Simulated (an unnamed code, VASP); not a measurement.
**TaSi4W in VASP and in the unnamed code**

```
Ta Si W
1.0
     0.00000    3.44281    3.44281
     3.44281    0.00000    3.44281
     3.44281    3.44281    0.00000
Ta Si W
1 4 1
Direct
  0.75000 0.75000 0.75000
  0.62404 0.12532 0.12532
  0.12532 0.62404 0.12532
  0.12532 0.12532 0.62404
  0.12532 0.12532 0.12532
  0.50000 0.50000 0.50000
```

Change from the starting cell: species swapped into the ErNi4Au type (F-43m, No. 216).

Alike in both runs: functional PBE; k mesh 4 × 4 × 4; occupations gaussian, width 0.2 eV; no spin polarisation.

The unnamed code relaxed the structure, and its values are those at the end. VASP's run is a single point on that final structure, the one shown.

|  | VASP | unnamed code |
| --- | --- | --- |
| version | VASP 6.6.1 | unnamed code |
| potentials or method | VASP PAW PBE potentials, release 64 (Ta_pv, Si, W_sv) | scalar-relativistic, plane waves, PAW |
| plane-wave cutoff (eV) | 500 | 420 |
| valence electrons in the cell | 41 | 43 |

```tsv
	VASP	unnamed code	unnamed code less VASP
gap on the k mesh at the Fermi level (eV)	none	none	-
pressure (GPa)	-0.1	-0.1	+0.02
rms of the force components (eV/Å)	0.003	0.003	+0.0003
```

A gap of «none» marks a metal or a gap that the smearing closes. VASP's potentials hold 41 valence electrons a cell and the unnamed code's 43, so a difference there can come from the potentials and not from the codes.

The k mesh is coarse, so the values compare programs but aren't converged. Neither program's run includes spin-orbit coupling.

How long it took:

|  | VASP | unnamed code |
| --- | --- | --- |
| wall time | not given | 19 s |
| run on | 1 core | 1 thread |
| processor | Intel Xeon Platinum 8488C (Sapphire Rapids) | Intel Xeon at 2.7 GHz |
| launch command | `mpirun -np 1 vasp_std > vasp.out` | `dft run input.yaml --threads 1 --pin off --max-ram 2560MiB --backend cpu --events-out ev --progress --plain --runs-dir out` |

Each time is that of a single run on a shared host, so it is rough. The unnamed code's time covers its whole relaxation, of 5 steps. The unnamed code was a development build.
